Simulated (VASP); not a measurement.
# FePt3 (P6/mmm) in VASP: notebook

The runs below take FePt3 through single point, relaxation of cell and atoms, with PBE.

Program: VASP 6.6.1. These are calculated values, not measurements. Logs are shortened: lines on timing, memory, paths and dates and some standing lists are left out, and cuts for length are marked.

## Step 1: The cell of the first run

The structure is hexagonal, space group P6/mmm (No. 191). Conventional cell: a = 4.442 Å, b = 4.442 Å, c = 4.471 Å, α = 90.00°, β = 90.00°, γ = 120.00°. Within 3.0 Å of Fe (site symmetry 6/mmm) lie 8 Pt at 2.24 to 2.56 Å. Within 3.0 Å of Pt (site symmetry 6/mmm) lie 2 Fe at 2.24 Å. Within 3.5 Å of Pt (site symmetry -6m2) lie 3 Fe at 2.56 Å and 9 Pt at 2.56 to 3.40 Å.

## Step 2: Single point, PBE

File INCAR:

```
PREC     = Accurate       # precision mode
ENCUT    = 600            # plane-wave cutoff, eV
EDIFF    = 1E-6           # SCF threshold, eV
ISMEAR   = 0              # smearing method
SIGMA    = 0.1            # smearing width, eV
LREAL    = F              # projectors in reciprocal space
LASPH    = T              # aspherical terms in the spheres
NELM     = 120            # most SCF steps
ALGO     = Normal         # electronic algorithm
ISIF     = 2              # what is computed and relaxed
LWAVE    = F              # write WAVECAR
LCHARG   = F              # write CHGCAR
GGA      = PE             # functional
NBANDS   = 27             # bands
GGA_COMPAT= F
```

File KPOINTS:

```
Automatic mesh
0
Gamma
  12 12 10
```

File POSCAR:

```
FePt3
1.0
    4.4419244180      0.0000000000      0.0000000000
   -2.2209622090      3.8468193877      0.0000000000
    0.0000000000      0.0000000000      4.4713149006
Fe Pt
1 3
Direct
    0.0000000000      0.0000000000      0.0000000000
    0.0000000000      0.0000000000      0.5000000000
    0.3333333333      0.6666666667      0.0000000000
    0.6666666667      0.3333333333      0.0000000000
```

Potentials or basis: VASP PAW PBE potentials, release 64 (Fe, Pt).

Command:

```console
cat potpaw_PBE.64/Fe/POTCAR potpaw_PBE.64/Pt/POTCAR > POTCAR
mpirun -np 1 vasp_std > vasp.out
```

OUTCAR:

```text
PREC = Accurate
   ENCUT = 600
   EDIFF = 1E-6
   ISMEAR = 0
   LREAL = F
   LASPH = T
   NELM = 120
   ISIF = 2
   GGA = PE

 ion  position               nearest neighbor table
   1  0.000  0.000  0.000-   2 2.24   2 2.24   4 2.56   3 2.56   4 2.56   3 2.56   4 2.56   3 2.56

   2  0.000  0.000  0.500-   1 2.24   1 2.24   4 3.40   3 3.40   3 3.40   4 3.40   4 3.40   4 3.40
                             3 3.40   3 3.40   4 3.40   4 3.40   3 3.40   3 3.40
   3  0.333  0.667  0.000-   1 2.56   4 2.56   4 2.56   1 2.56   1 2.56   4 2.56   2 3.40   2 3.40
                             2 3.40   2 3.40   2 3.40   2 3.40
   4  0.667  0.333  0.000-   1 2.56   3 2.56   3 2.56   1 2.56   1 2.56   3 2.56   2 3.40   2 3.40
                             2 3.40   2 3.40   2 3.40   2 3.40

  LATTYP: Found a hexagonal cell.
 ALAT       =     4.4419244180
 C/A-ratio  =     1.0066166102

  Lattice vectors:

 A1 = (   4.4419244180,   0.0000000000,   0.0000000000)
 A2 = (  -2.2209622090,   3.8468193877,   0.0000000000)
 A3 = (   0.0000000000,   0.0000000000,   4.4713149006)

Analysis of symmetry for initial positions (statically):
=====================================================================
 Subroutine PRICEL returns:
 Original cell was already a primitive cell.

 Routine SETGRP: Setting up the symmetry group for a
 hexagonal supercell.

 Subroutine GETGRP returns: Found 24 space group operations
 (whereof 24 operations were pure point group operations)
 out of a pool of 24 trial point group operations.

The static configuration has the point symmetry D_6h.

Analysis of symmetry for dynamics (positions and initial velocities):
=====================================================================
 Subroutine PRICEL returns:
 Original cell was already a primitive cell.

 Routine SETGRP: Setting up the symmetry group for a
 hexagonal supercell.

 Subroutine GETGRP returns: Found 24 space group operations
 (whereof 24 operations were pure point group operations)
 out of a pool of 24 trial point group operations.

The dynamic configuration has the point symmetry D_6h.

 Subroutine INISYM returns: Found 24 space group operations
 (whereof 24 operations are pure point group operations),
 and found     1 'primitive' translations

----------------------------------------------------------------------------------------

[... 88 lines left out ...]
   ISTART =      0    job   : 0-new  1-cont  2-samecut
   ICHARG =      2    charge: 1-file 2-atom 10-const
   ISPIN  =      1    spin polarized calculation?
   LNONCOLLINEAR =      F non collinear calculations
   LSORBIT =      F    spin-orbit coupling
   LASPH  =      T    aspherical Exc in radial PAW
   ENCUT  =  600.0 eV  44.10 Ry    6.64 a.u.   8.87  8.87  8.93*2*pi/ulx,y,z
   NELM   =    120;   NELMIN=  2; NELMDL= -5     # of ELM steps
   EDIFF  = 0.1E-05   stopping-criterion for ELM
   LREAL  =      F    real-space projection
[... 7 lines left out ...]
   TEBEG  =    0.0;   TEEND  =   0.0 temperature during run
   PSTRESS=    0.0 pullay stress
   NELECT =      38.0000    total number of electrons
   NUPDOWN=      -1.0000    fix difference up-down
   EMIN   =  10.00;   EMAX   =-10.00  energy-range for DOS
   EFERMI =   0.00;   METHOD = LEGACY
   ISMEAR =     0;   SIGMA  =   0.10  broadening in eV -4-tet -1-fermi 0-gaus
   EFERMI_NEDOS =   21; number of points for ismear=-14 and -15
   IALGO  =     38    algorithm
   IMIX   =      4    mixing-type and parameters
     AMIX     =   0.40;   BMIX     =  1.00
     AMIX_MAG =   1.60;   BMIX_MAG =  1.00
  volume/ion in A,a.u.               =      19.10       128.90
  Fermi-wavevector in a.u.,A,eV,Ry     =   1.297080  2.451125 22.890652  1.682415
  Thomas-Fermi vector in A             =   2.428495
   LORBIT       =      0    0 simple, 1 ext, 2 COOP (PROOUT), +10 PAW based schemes
   GGA     = PE    functional components
   LHFCALC =     F    Hartree Fock is set to
   AEXX    =    0.0000 exact exchange contribution
   IVDW    =     0    specifies the selected vdW correction
   LEPSILON=     F    determine dielectric tensor
   LRPA    =     F    only Hartree local field effects (RPA)
 non-spin polarized calculation
 Gauss-broadening in eV      SIGMA  =   0.10
  energy-cutoff  :      600.00
  volume of cell :       76.40
 maximum number of plane-waves:      2586
 NGX is ok and might be reduce to    36
   NGX = 17   NGY = 17   NGZ = 17

 number of electron      37.9999998 magnetization

 Free energy of the ion-electron system (eV)
  ---------------------------------------------------
  ext. energy  EPLUGINS =         0.00000000
  ---------------------------------------------------
  free energy    TOTEN  =       -22.81613701 eV

  energy without entropy =      -22.77959664  energy(sigma->0) =      -22.79786682

 E-fermi :   5.7712     XC(G=0): -11.3453

 val. band max:        5.7699306939   @ k =   0.2500   0.2500   0.1000
 cond. band min:       5.7715246206   @ k =   0.0833   0.0833   0.5000
 fundamental gap:      0.0015939267
 Fermi energy:         5.7712435326

 k-point     1 :       0.0000    0.0000    0.0000
  band No.  band energies     occupation
      1      -2.3242      2.00000
      2       0.4200      2.00000
      3       1.5537      2.00000
      4       1.5537      2.00000
      5       1.9821      2.00000
      6       2.1365      2.00000
[... 709 lines left out ...]
     26      13.3920      0.00000
     27      14.9182      0.00000

 [... further k-points ...]

------------------------ aborting loop because EDIFF is reached ----------------------------------------

  FORCE on cell =-STRESS in cart. coord.  units (eV):
  Direction    XX          YY          ZZ          XY          YZ          ZX
  --------------------------------------------------------------------------------------
  -------------------------------------------------------------------------------------
  Total       -0.1825819     -0.1825819     -0.2587543      0.0000000     -0.0000000     -0.0000000
  in kB       -3.8287780     -3.8287780     -5.4261264      0.0000000     -0.0000000     -0.0000000
  external PRESSURE =      -4.3612275 kB  Pullay stress =       0.0000000 kB

 VOLUME and BASIS-vectors are now :
 -----------------------------------------------------------------------------
  energy-cutoff  :      600.00
  volume of cell :       76.40
      direct lattice vectors                 reciprocal lattice vectors
     4.441924418  0.000000000  0.000000000     0.225127649  0.129977509  0.000000000
    -2.220962209  3.846819388  0.000000000     0.000000000  0.259955017  0.000000000
     0.000000000  0.000000000  4.471314901     0.000000000  0.000000000  0.223647858

 POSITION                                       TOTAL-FORCE (eV/Angst)
 -----------------------------------------------------------------------------------
      0.00000      0.00000      0.00000        -0.000000      0.000000      0.000000
      0.00000      0.00000      2.23566        -0.000000      0.000000      0.000000
     -0.00000      2.56455      0.00000         0.000000      0.000000     -0.000000
      2.22096      1.28227      0.00000        -0.000000     -0.000000      0.000000
 -----------------------------------------------------------------------------------
    total drift:                                0.000000      0.000000      0.000000

  FREE ENERGIE OF THE ION-ELECTRON SYSTEM (eV)
  ---------------------------------------------------
  free  energy   TOTEN  =       -22.8161370089 eV

  energy  without entropy=      -22.7795966357  energy(sigma->0) =      -22.79786682
```

OSZICAR:

```text
N       E                     dE             d eps       ncg     rms          rms(c)
DAV:   1     0.293156676159E+03    0.29316E+03   -0.19775E+04  6164   0.159E+03
DAV:   2    -0.544543409879E+01   -0.29860E+03   -0.27935E+03  6617   0.336E+02
DAV:   3    -0.250009748547E+02   -0.19556E+02   -0.18177E+02  7050   0.909E+01
DAV:   4    -0.255358810962E+02   -0.53491E+00   -0.53018E+00  6886   0.143E+01
DAV:   5    -0.255484496987E+02   -0.12569E-01   -0.12563E-01  7322   0.242E+00    0.222E+01
DAV:   6    -0.457841510074E+02   -0.20236E+02   -0.16755E+02  7726   0.155E+02    0.575E+01
DAV:   7    -0.242718617078E+02    0.21512E+02   -0.27440E+01  8142   0.967E+01    0.147E+01
DAV:   8    -0.234800401426E+02    0.79182E+00   -0.11312E+01  9074   0.463E+01    0.966E+00
DAV:   9    -0.230633682209E+02    0.41667E+00   -0.14692E+00  7350   0.112E+01    0.727E+00
DAV:  10    -0.228284280256E+02    0.23494E+00   -0.12224E+00  8949   0.132E+01    0.179E+00
DAV:  11    -0.228244907380E+02    0.39373E-02   -0.70357E-02  6676   0.224E+00    0.116E+00
DAV:  12    -0.228173431482E+02    0.71476E-02   -0.13154E-02  8000   0.115E+00    0.597E-01
DAV:  13    -0.228162819114E+02    0.10612E-02   -0.23696E-03  8749   0.597E-01    0.259E-01
DAV:  14    -0.228162204670E+02    0.61444E-04   -0.12657E-04  9455   0.104E-01    0.132E-01
DAV:  15    -0.228161587297E+02    0.61737E-04   -0.53621E-05  8835   0.942E-02    0.647E-02
DAV:  16    -0.228161398761E+02    0.18854E-04   -0.29948E-05  9092   0.724E-02    0.220E-02
DAV:  17    -0.228161370316E+02    0.28445E-05   -0.44070E-06  4017   0.294E-02    0.404E-03
DAV:  18    -0.228161370089E+02    0.22727E-07   -0.11504E-06  3643   0.793E-03
   1 F= -.22816137E+02 E0= -.22797867E+02  d E =-.365404E-01
```

It took 2.1 min on 1 thread of Intel Xeon 6975P-C (Granite Rapids), shared host; peak memory 0.4 GiB.

Results:

```yaml
Free_energy: -22.8161 eV
Pressure: -0.4 GPa
Band_gap_on_the_k_mesh: zero (bands 19 and 20 overlap by 1.25 eV)
```

Stress tensor (GPa, compression positive):
```
-0.38  0.00  0.00
 0.00 -0.38  0.00
 0.00  0.00 -0.54
```

Caveat: spin-orbit coupling is left out, which moves the levels of the heavy elements; the run has no spin polarisation.

## Step 3: Relaxation of cell and atoms, PBE

This run uses another cell than the first one, of 19.06 Å³/atom.

File INCAR:

```
SYSTEM = FePt3
  PREC = Accurate
  ENCUT = 600
  EDIFF = 1E-7
  ISMEAR = 0
  SIGMA = 0.1
  LREAL = .FALSE.
  LASPH = .TRUE.
  NELM = 120
  ALGO = Normal
  ISIF = 3
  LWAVE = .FALSE.
  LCHARG = .FALSE.
  GGA = PE
  IBRION = 2
  NSW = 100
  EDIFFG = -0.01
  GGA_COMPAT = .FALSE.
  NELMIN = 4
```

File KPOINTS:

```
regular mesh
0
G
  12 12 10
  0 0 0
```

File POSCAR:

```
FePt3
1.0
    4.4366042502      0.0000000000      0.0000000000
   -2.2183021251      3.8422119872      0.0000000000
    0.0000000000      0.0000000000      4.4714078803
Fe Pt
1 3
Direct
    0.0000000000      0.0000000000      0.0000000000
    0.0000000000      0.0000000000      0.5000000000
    0.3333333333      0.6666666667      0.0000000000
    0.6666666667      0.3333333333      0.0000000000
```

Potentials or basis: VASP PAW PBE potentials, release 64 (Fe, Pt).

Command:

```console
cat potpaw_PBE.64/Fe/POTCAR potpaw_PBE.64/Pt/POTCAR > POTCAR
mpirun -np 1 vasp_std > vasp.out
```

OUTCAR:

```text
SYSTEM = FePt3
   PREC = Accurate
   ENCUT = 600
   EDIFF = 1E-7
   ISMEAR = 0
   LREAL = .FALSE.
   LASPH = .TRUE.
   NELM = 120
   ISIF = 3
   GGA = PE
   IBRION = 2
   NSW = 100
   EDIFFG = -0.01
   NELMIN = 4

 ion  position               nearest neighbor table
   1  0.000  0.000  0.000-   2 2.24   2 2.24   4 2.56   3 2.56   3 2.56   4 2.56   4 2.56   3 2.56

   2  0.000  0.000  0.500-   1 2.24   1 2.24   4 3.40   3 3.40   3 3.40   4 3.40   3 3.40   3 3.40
                             4 3.40   4 3.40   4 3.40   4 3.40   3 3.40   3 3.40
   3  0.333  0.667  0.000-   4 2.56   1 2.56   4 2.56   1 2.56   1 2.56   4 2.56   2 3.40   2 3.40
                             2 3.40   2 3.40   2 3.40   2 3.40
   4  0.667  0.333  0.000-   3 2.56   1 2.56   3 2.56   1 2.56   1 2.56   3 2.56   2 3.40   2 3.40
                             2 3.40   2 3.40   2 3.40   2 3.40

  LATTYP: Found a hexagonal cell.
 ALAT       =     4.4366042502
 C/A-ratio  =     1.0078446551

  Lattice vectors:
[... 268 lines left out ...]

  energy without entropy =      -22.78010079  energy(sigma->0) =      -22.79828691

 E-fermi :   5.8094     XC(G=0): -11.3621

 val. band max:        5.8089456989   @ k =   0.2500   0.2500   0.1000
 cond. band min:       5.8108475042   @ k =   0.3333  -0.0000   0.2000
 fundamental gap:      0.0019018054
 Fermi energy:         5.8093637445

 k-point     1 :       0.0000    0.0000    0.0000
  band No.  band energies     occupation
      1      -2.3065      2.00000
      2       0.4298      2.00000
      3       1.5648      2.00000
      4       1.5648      2.00000
      5       2.0028      2.00000
      6       2.1634      2.00000
[... 613 lines left out ...]
     22       7.8335      0.00000
     23       9.1938      0.00000

 [... further k-points ...]

------------------------ aborting loop because EDIFF is reached ----------------------------------------

  FORCE on cell =-STRESS in cart. coord.  units (eV):
  Direction    XX          YY          ZZ          XY          YZ          ZX
  --------------------------------------------------------------------------------------
  -------------------------------------------------------------------------------------
  Total       -0.0183665     -0.0183665     -0.0120958      0.0000000     -0.0000000      0.0000000
  in kB       -0.3863037     -0.3863037     -0.2544130      0.0000000     -0.0000000      0.0000000
  external PRESSURE =      -0.3423401 kB  Pullay stress =       0.0000000 kB
[... 19 lines left out ...]
  FREE ENERGIE OF THE ION-ELECTRON SYSTEM (eV)
  ---------------------------------------------------
  free  energy   TOTEN  =       -22.8164730346 eV

  energy  without entropy=      -22.7801007890  energy(sigma->0) =      -22.79828691

 reached required accuracy - stopping structural energy minimisation
```

Run time: 3.7 min. Hardware: 1 thread of Intel Xeon 6975P-C (Granite Rapids), shared host; peak memory 0.39 GiB.

What came out:

- Free energy: -22.8165 eV
- Relaxed volume: 19.04 Å³/atom
- Relaxed cell: a = 4.439 Å, b = 4.439 Å, c = 4.464 Å, α = 90.00°, β = 90.00°, γ = 120.00°
- Space group after relaxing (to 0.1 Å): P6/mmm (No. 191)
- Energy gained by relaxing: 0.1 meV/atom
- Ionic steps: 3
- Pressure after relaxing: 0.0 GPa
- Band gap on the k mesh: zero (bands 19 and 20 overlap by 1.26 eV)

Step by step:
| step | energy change (eV) | largest force (eV/Å) | pressure (GPa) | volume (Å³) |
| --- | --- | --- | --- | --- |
| 1 | 0.0000 | 0.0000 | -0.06 | 76.22 |
| 2 | -0.0001 | 0.0000 | -0.02 | 76.14 |
| 3 | -0.0002 | 0.0000 | -0.03 | 76.17 |

Final structure:
```
CELL_PARAMETERS angstrom
4.43905 0.00000 0.00000
-2.21953 3.84433 0.00000
0.00000 0.00000 4.46370
ATOMIC_POSITIONS crystal
Fe 0.00000 0.00000 0.00000
Pt 0.00000 0.00000 0.50000
Pt 0.33333 0.66667 0.00000
Pt 0.66667 0.33333 0.00000
```

Caveat: spin-orbit coupling is left out, which moves the levels of the heavy elements; the run has no spin polarisation.

(Continued in part 2 of 2.)

The gap in the log of VASP goes by the Fermi energy; the results here count the filled bands.